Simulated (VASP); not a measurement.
# Ga2O3 (R-3c) in VASP: notebook

The runs below take Ga2O3 through single point, with LDA, PBE.

All numbers are computed with VASP 6.6.1; they aren't measurements. Logs are shortened: lines on timing, memory, paths and dates and some standing lists are left out, and cuts for length are marked.

### Step 1. The cell of the first run

The structure is trigonal, space group R-3c (No. 167). The conventional cell has a = 4.950 Å, b = 4.950 Å, c = 13.306 Å, α = 90.00°, β = 90.00°, γ = 120.00°. Within 2.5 Å of Ga (site symmetry 3) lie 6 O at 1.91 to 2.06 Å. Within 2.7 Å of O (site symmetry 2) lie 4 Ga at 1.91 to 2.06 Å and 4 O at 2.60 to 2.69 Å.

### Step 2. Single point, LDA

Input file INCAR:

```
PREC = Accurate
ENCUT = 1340
EDIFF = 1E-6
ISMEAR = -1
SIGMA = 0.02
LREAL = False
LASPH = True
NELM = 120
ALGO = Normal
ISIF = 2
LWAVE = False
LCHARG = False
NBANDS = 55
GGA_COMPAT = False
```

Input file KPOINTS:

```
Automatic mesh
0
Gamma
  6 6 6
```

Input file POSCAR:

```
Ga2O3
1.0
    2.4750098428      1.4289475990      4.4354228526
   -2.4750098428      1.4289475990      4.4354228526
    0.0000000000     -2.8578951979      4.4354228526
Ga O
4 6
Direct
    0.3557625119      0.3557625119      0.3557625119
    0.1442374881      0.1442374881      0.1442374881
    0.6442374881      0.6442374881      0.6442374881
    0.8557625119      0.8557625119      0.8557625119
    0.5527883085      0.9472116915      0.2500000000
    0.2500000000      0.5527883085      0.9472116915
    0.9472116915      0.2500000000      0.5527883085
    0.4472116915      0.0527883085      0.7500000000
    0.7500000000      0.4472116915      0.0527883085
    0.0527883085      0.7500000000      0.4472116915
```

Potentials or basis: VASP PAW LDA potentials, release 64 (Ga_d, O_h).

On the command line:

```bash
$ cat potpaw_LDA.64/Ga_d/POTCAR potpaw_LDA.64/O_h/POTCAR > POTCAR
$ mpirun -np 1 vasp_std > vasp.out
```

OUTCAR:

```text
PREC = Accurate
   ENCUT = 1340
   EDIFF = 1E-6
   ISMEAR = -1
   LREAL = False
   LASPH = True
   NELM = 120
   ISIF = 2

 ion  position               nearest neighbor table
   1  0.356  0.356  0.356-   8 1.91   9 1.91  10 1.91   6 2.06   7 2.06   5 2.06   2 2.81   3 2.92
                             3 2.92   3 2.92
   2  0.144  0.144  0.144-   8 1.91  10 1.91   9 1.91   7 2.06   6 2.06   5 2.06   1 2.81   4 2.92
                             4 2.92   4 2.92
   3  0.644  0.644  0.644-   5 1.91   6 1.91   7 1.91   9 2.06  10 2.06   8 2.06   4 2.81   1 2.92
                             1 2.92   1 2.92
   4  0.856  0.856  0.856-   5 1.91   7 1.91   6 1.91  10 2.06   9 2.06   8 2.06   3 2.81   2 2.92
                             2 2.92   2 2.92
   5  0.553  0.947  0.250-   3 1.91   4 1.91   1 2.06   2 2.06
   6  0.250  0.553  0.947-   3 1.91   4 1.91   1 2.06   2 2.06
   7  0.947  0.250  0.553-   4 1.91   3 1.91   2 2.06   1 2.06
   8  0.447  0.053  0.750-   1 1.91   2 1.91   3 2.06   4 2.06
   9  0.750  0.447  0.053-   1 1.91   2 1.91   3 2.06   4 2.06
  10  0.053  0.750  0.447-   2 1.91   1 1.91   4 2.06   3 2.06

  LATTYP: Found a trigonal (rhomboedric) cell.
 ALAT       =     5.2764136347
 COS(alpha) =     0.5599457815

  Lattice vectors:

 A1 = (   2.4750098428,   1.4289475990,   4.4354228526)
 A2 = (  -2.4750098428,   1.4289475990,   4.4354228526)
 A3 = (   0.0000000000,  -2.8578951979,   4.4354228526)

Analysis of symmetry for initial positions (statically):
=====================================================================
 Subroutine PRICEL returns:
 Original cell was already a primitive cell.

 Routine SETGRP: Setting up the symmetry group for a
 trigonal (rhombohedral) supercell.

 Subroutine GETGRP returns: Found 12 space group operations
 (whereof  6 operations were pure point group operations)
 out of a pool of 12 trial point group operations.

The static configuration has the point symmetry S_6 .
 The point group associated with its full space group is D_3d.

Analysis of symmetry for dynamics (positions and initial velocities):
=====================================================================
 Subroutine PRICEL returns:
 Original cell was already a primitive cell.

 Routine SETGRP: Setting up the symmetry group for a
 trigonal (rhombohedral) supercell.

 Subroutine GETGRP returns: Found 12 space group operations
 (whereof  6 operations were pure point group operations)
 out of a pool of 12 trial point group operations.

The dynamic configuration has the point symmetry S_6 .
 The point group associated with its full space group is D_3d.

 Subroutine INISYM returns: Found 12 space group operations
 (whereof  6 operations are pure point group operations),
 and found     1 'primitive' translations

----------------------------------------------------------------------------------------

                                     Primitive cell

  volume of cell :      94.1195

  direct lattice vectors                    reciprocal lattice vectors
     2.475009843  1.428947599  4.435422853     0.202019399  0.116635954  0.075152549
    -2.475009843  1.428947599  4.435422853    -0.202019399  0.116635954  0.075152549
     0.000000000 -2.857895198  4.435422853     0.000000000 -0.233271908  0.075152549

  length of vectors
     5.276413635  5.276413635  5.276413635     0.245078944  0.245078944  0.245078944

  position of ions in fractional coordinates (direct lattice)
     0.355762512  0.355762512  0.355762512
     0.144237488  0.144237488  0.144237488
     0.644237488  0.644237488  0.644237488
     0.855762512  0.855762512  0.855762512
     0.552788308  0.947211692  0.250000000
     0.250000000  0.552788308  0.947211692
     0.947211692  0.250000000  0.552788308
     0.447211692  0.052788308  0.750000000
     0.750000000  0.447211692  0.052788308
     0.052788308  0.750000000  0.447211692

  ion indices of the primitive-cell ions
   primitive index   ion index
                 1           1
                 2           2
                 3           3
                 4           4
                 5           5
                 6           6
                 7           7
                 8           8
                 9           9
                10          10

----------------------------------------------------------------------------------------

 KPOINTS: Automatic mesh

Automatic generation of k-mesh.
 Grid dimensions read from file:
 generate k-points for:    6    6    6

 Generating k-lattice:

  Cartesian coordinates                     Fractional coordinates (reciprocal lattice)
     0.033669900  0.019439326  0.012525425     0.166666667 -0.000000000  0.000000000
    -0.033669900  0.019439326  0.012525425    -0.000000000  0.166666667  0.000000000
     0.000000000 -0.038878651  0.012525425    -0.000000000 -0.000000000  0.166666667

  Length of vectors
     0.040846491  0.040846491  0.040846491

  Shift w.r.t. Gamma in fractional coordinates (k-lattice)
     0.000000000  0.000000000  0.000000000

 Subroutine IBZKPT returns following result:
 ===========================================

 Found     32 irreducible k-points:

 Following reciprocal coordinates:
            Coordinates               Weight
  0.000000  0.000000  0.000000      1.000000
  0.166667  0.000000 -0.000000      6.000000
  0.333333  0.000000 -0.000000      6.000000
  0.500000  0.000000  0.000000      3.000000
  0.166667  0.166667 -0.000000      6.000000
  0.333333  0.166667  0.000000     12.000000
[... 16 lines left out ...]
  0.500000  0.500000  0.166667      6.000000
 -0.333333  0.500000  0.166667     12.000000
 [... further k-points ...]
   k-points           NKPTS =     32   k-points in BZ     NKDIM =     32   number of bands    NBANDS=     55
   number of dos      NEDOS =    301   number of ions     NIONS =     10
   total plane-waves  NPLWV = 262144
   dimension x,y,z NGX =    64 NGY =   64 NGZ =   64
   dimension x,y,z NGXF=   128 NGYF=  128 NGZF=  128
   ions per type =               4   6
   NGX,Y,Z   is equivalent  to a cutoff of  20.16, 20.16, 20.16 a.u.
   NGXF,Y,Z  is equivalent  to a cutoff of  40.33, 40.33, 40.33 a.u.
 SYSTEM =  unknown system
   PREC   = accura    normal or accurate (medium, high low for compatibility)
   ISTART =      0    job   : 0-new  1-cont  2-samecut
   ICHARG =      2    charge: 1-file 2-atom 10-const
   ISPIN  =      1    spin polarized calculation?
   LNONCOLLINEAR =      F non collinear calculations
   LSORBIT =      F    spin-orbit coupling
   LASPH  =      T    aspherical Exc in radial PAW
   ENCUT  = 1340.0 eV  98.49 Ry    9.92 a.u.  15.75 15.75 15.75*2*pi/ulx,y,z
   NELM   =    120;   NELMIN=  2; NELMDL= -5     # of ELM steps
   EDIFF  = 0.1E-05   stopping-criterion for ELM
   LREAL  =      F    real-space projection
   EDIFFG = 0.1E-04   stopping-criterion for IOM
   NSW    =      0    number of steps for IOM
   IBRION =     -1    ionic relax: 0-MD 1-quasi-New 2-CG
   NFREE  =      0    steps in history (QN), initial steepest desc. (CG)
   ISIF   =      2    stress and relaxation
   ISYM   =      2    0-nonsym 1-usesym 2-fastsym
   POTIM  = 0.5000    time-step for ionic-motion
   TEBEG  =    0.0;   TEEND  =   0.0 temperature during run
   PSTRESS=    0.0 pullay stress
   NELECT =      88.0000    total number of electrons
   NUPDOWN=      -1.0000    fix difference up-down
   EMIN   =  10.00;   EMAX   =-10.00  energy-range for DOS
   EFERMI =   0.00;   METHOD = LEGACY
   ISMEAR =    -1;   SIGMA  =   0.02  broadening in eV -4-tet -1-fermi 0-gaus
   EFERMI_NEDOS =   21; number of points for ismear=-14 and -15
   IALGO  =     38    algorithm
   IMIX   =      4    mixing-type and parameters
     AMIX     =   0.40;   BMIX     =  1.00
     AMIX_MAG =   1.60;   BMIX_MAG =  1.00
  volume/ion in A,a.u.               =       9.41        63.51
  Fermi-wavevector in a.u.,A,eV,Ry     =   1.600820  3.025111 34.866633  2.562625
  Thomas-Fermi vector in A             =   2.697896
   LORBIT       =      0    0 simple, 1 ext, 2 COOP (PROOUT), +10 PAW based schemes
   GGA     = CA    functional components
   LHFCALC =     F    Hartree Fock is set to
   AEXX    =    0.0000 exact exchange contribution
   IVDW    =     0    specifies the selected vdW correction
   LEPSILON=     F    determine dielectric tensor
   LRPA    =     F    only Hartree local field effects (RPA)
 non-spin polarized calculation
  energy-cutoff  :     1340.00
  volume of cell :       94.12
 maximum number of plane-waves:     10539
   NGX = 31   NGY = 31   NGZ = 31

 number of electron      88.0000002 magnetization

 Free energy of the ion-electron system (eV)
  ---------------------------------------------------
  ext. energy  EPLUGINS =         0.00000000
  ---------------------------------------------------
  free energy    TOTEN  =       -68.33237254 eV

  energy without entropy =      -68.33237254  energy(sigma->0) =      -68.33237254

 E-fermi :   5.4514     XC(G=0): -12.9035

 val. band max:        5.0399411796   @ k =  -0.1667   0.1667   0.0000
 cond. band min:       8.1012307294   @ k =   0.0000   0.0000   0.0000
 fundamental gap:      3.0612895498
 Fermi energy:         5.4514444206

 k-point     1 :       0.0000    0.0000    0.0000
  band No.  band energies     occupation
      1     -13.9738      2.00000
      2     -11.7977      2.00000
      3     -11.7977      2.00000
      4     -11.7417      2.00000
      5     -11.7231      2.00000
      6     -11.7231      2.00000
[... 47 lines left out ...]
     54      16.1532      0.00000
     55      17.4479      0.00000

 k-point     2 :       0.1667    0.0000   -0.0000
  band No.  band energies     occupation
      1     -13.8383      2.00000
      2     -11.9248      2.00000
      3     -11.8079      2.00000
      4     -11.8009      2.00000
      5     -11.7395      2.00000
      6     -11.7097      2.00000
[... 1268 lines left out ...]
 k-point    24 :      -0.3333    0.5000    0.1667
  band No.  band energies     occupation
      1     -12.8494      2.00000
      2     -12.5076      2.00000
      3     -12.1707      2.00000
      4     -12.0333      2.00000
      5     -11.7743      2.00000
      6     -11.7368      2.00000
[... 47 lines left out ...]
     54      17.0628      0.00000
     55      17.4107      0.00000

 [... further k-points ...]

------------------------ aborting loop because EDIFF is reached ----------------------------------------

  FORCE on cell =-STRESS in cart. coord.  units (eV):
  Direction    XX          YY          ZZ          XY          YZ          ZX
  --------------------------------------------------------------------------------------
  -------------------------------------------------------------------------------------
  Total        1.0756688      1.0756688      0.8413814      0.0000000      0.0000000      0.0000000
  in kB       18.3108974     18.3108974     14.3226697      0.0000000      0.0000000      0.0000000
  external PRESSURE =      16.9814881 kB  Pullay stress =       0.0000000 kB

 VOLUME and BASIS-vectors are now :
 -----------------------------------------------------------------------------
  energy-cutoff  :     1340.00
  volume of cell :       94.12
      direct lattice vectors                 reciprocal lattice vectors
     2.475009843  1.428947599  4.435422853     0.202019399  0.116635954  0.075152549
    -2.475009843  1.428947599  4.435422853    -0.202019399  0.116635954  0.075152549
     0.000000000 -2.857895198  4.435422853     0.000000000 -0.233271908  0.075152549

 POSITION                                       TOTAL-FORCE (eV/Angst)
 -----------------------------------------------------------------------------------
      0.00000      0.00000      4.73387        -0.000000     -0.000000     -0.010342
      0.00000      0.00000      1.91926        -0.000000      0.000000      0.010342
      0.00000      0.00000      8.57240        -0.000000      0.000000      0.010342
      0.00000      0.00000     11.38701        -0.000000     -0.000000     -0.010342
     -0.97620      1.42895      7.76199        -0.021505      0.000000      0.000000
     -0.74940     -1.55989      7.76199         0.010752     -0.018624     -0.000000
      1.72561      0.13094      7.76199         0.010752      0.018624     -0.000000
      0.97620     -1.42895      5.54428         0.021505     -0.000000      0.000000
      0.74940      1.55989      5.54428        -0.010752      0.018624     -0.000000
     -1.72561     -0.13094      5.54428        -0.010752     -0.018624     -0.000000
 -----------------------------------------------------------------------------------
    total drift:                               -0.000000      0.000000      0.000000

  FREE ENERGIE OF THE ION-ELECTRON SYSTEM (eV)
  ---------------------------------------------------
  free  energy   TOTEN  =       -68.3323725431 eV

  energy  without entropy=      -68.3323725431  energy(sigma->0) =      -68.33237254
```

It took 13 min on 1 thread of Intel Xeon Platinum 8488C (Sapphire Rapids), shared host; peak memory 0.74 GiB.

Results:

```
Free energy            : -68.3324 eV
Pressure               : 1.7 GPa
Largest force          : 0.022 eV/Å
Band gap on the k mesh : 3.06 eV (least direct gap 3.34 eV)
```

Forces in eV/Å, atoms in the order of the input:
```
Ga   0.000  0.000 -0.010
Ga   0.000  0.000  0.010
Ga   0.000  0.000  0.010
Ga   0.000  0.000 -0.010
O   -0.022  0.000  0.000
O    0.011 -0.019  0.000
O    0.011  0.019  0.000
O    0.022  0.000  0.000
O   -0.011  0.019  0.000
O   -0.011 -0.019  0.000
```

A k mesh can miss the band edges. LDA gaps usually lie below the measured ones, often by a third to a half.

### Step 3. Single point, PBE

This run uses another cell than the first one, of 9.64 Å³/atom.

INCAR: that of step 2 with these lines changed.

```diff
@@ -12,2 +12,3 @@
 LCHARG = False
+GGA = PE
 NBANDS = 55
```

KPOINTS is that of step 2.

Input file POSCAR:

```
Ga2O3
1.0
    2.4922622641      1.4389082890      4.4806364994
   -2.4922622641      1.4389082890      4.4806364994
    0.0000000000     -2.8778165781      4.4806364994
Ga O
4 6
Direct
    0.3554263352      0.3554263352      0.3554263352
    0.1445736648      0.1445736648      0.1445736648
    0.6445736648      0.6445736648      0.6445736648
    0.8554263352      0.8554263352      0.8554263352
    0.5536335029      0.9463664971      0.2500000000
    0.2500000000      0.5536335029      0.9463664971
    0.9463664971      0.2500000000      0.5536335029
    0.4463664971      0.0536335029      0.7500000000
    0.7500000000      0.4463664971      0.0536335029
    0.0536335029      0.7500000000      0.4463664971
```

Potentials or basis: VASP PAW PBE potentials, release 64 (Ga_d, O_h).

On the command line:

```bash
$ cat potpaw_PBE.64/Ga_d/POTCAR potpaw_PBE.64/O_h/POTCAR > POTCAR
$ mpirun -np 1 vasp_std > vasp.out
```

It took 9.1 min on 1 thread of Intel Xeon 6975P-C (Granite Rapids), shared host; peak memory 0.86 GiB.

Results (log left out):

```
Free energy            : -59.3026 eV
Pressure               : 10.2 GPa
Largest force          : 0.076 eV/Å
Band gap on the k mesh : 2.85 eV (least direct gap 3.10 eV)
```

Forces in eV/Å, atoms in the order of the input:
```
Ga   0.000  0.000  0.076
Ga   0.000  0.000 -0.076
Ga   0.000  0.000 -0.076
Ga   0.000  0.000  0.076
O   -0.016  0.000  0.000
O    0.008 -0.014  0.000
O    0.008  0.014  0.000
O    0.016  0.000  0.000
O   -0.008  0.014  0.000
O   -0.008 -0.014  0.000
```

Stress tensor (GPa, compression positive):
```
10.58  0.00  0.00
 0.00 10.58  0.00
 0.00  0.00  9.38
```

Levels at points of the mesh, in eV from the valence-band top:
```tsv
k point	band 40	band 41	band 42	band 43	band 44	band 45	band 46	band 47	band 48	band 49
(0.00, 0.00, 0.00)	-0.33	-0.31	-0.31	-0.25	-0.25	2.85	6.71	6.88	8.97	10.18
(0.50, 0.00, 0.00)	-1.20	-0.99	-0.99	-0.15	-0.15	6.43	6.43	6.78	6.78	9.95
(0.50, 0.50, 0.00)	-1.03	-0.86	-0.69	-0.25	-0.14	6.59	6.78	7.64	7.76	8.78
(0.50, 0.50, 0.50)	-1.48	-0.30	-0.30	-0.30	-0.30	5.90	5.90	7.89	7.89	9.53
```

Caveat: the cell stands under pressure.
